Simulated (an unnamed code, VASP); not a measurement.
## Two plane-wave programs on MgBrF

```
Mg F Br
1.0
     3.48361    0.00000    0.00000
    -1.74180    3.01689    0.00000
     0.00000    0.00000   28.98756
Mg F Br
1 1 1
Cartesian
  0.0000 0.0000 9.2672
  0.0000 2.0113 10.0875
  1.7418 1.0056 7.6454
```

Alike in both runs: task single point; functional PBE; k mesh 12 × 12 × 1; no spin polarisation.

|  | VASP | unnamed code |
| --- | --- | --- |
| version | VASP 6.6.1 | unnamed code |
| potentials or method | VASP PAW PBE potentials, release 64 (Mg, F, Br) | plane waves, PAW |
| plane-wave cutoff (eV) | 520 | 420 |
| occupations | gaussian, width 0.01 eV | fixed |
| valence electrons in the cell | 16 | 24 |

VASP gave:

| Property | Result |
| --- | --- |
| gap on the k mesh at the Fermi level (eV) | 2.88 |
| rms of the force components (eV/Å) | 0.077 |

Which values does the unnamed code return?

gap on the k mesh at the Fermi level (eV): 2.91; rms of the force components (eV/Å): 0.086.

Atom by atom the forces differ by 0.010 eV/Å (rms over components). VASP's potentials hold 16 valence electrons a cell and the unnamed code's 24, so a difference there can come from the potentials and not from the codes.

Time and hardware:

- unnamed code: 6.2 s of wall time on 2 threads of an Arm Neoverse V2, started by `dft run input.yaml --threads 2 --pin off --max-ram 2764MiB --backend cpu --events-out ev --progress --plain --runs-dir out`.

Each time is that of a single run on a shared host, so it is rough. A time includes anything else that the run computed. The unnamed code was a development build. These times show the scale of the cost.
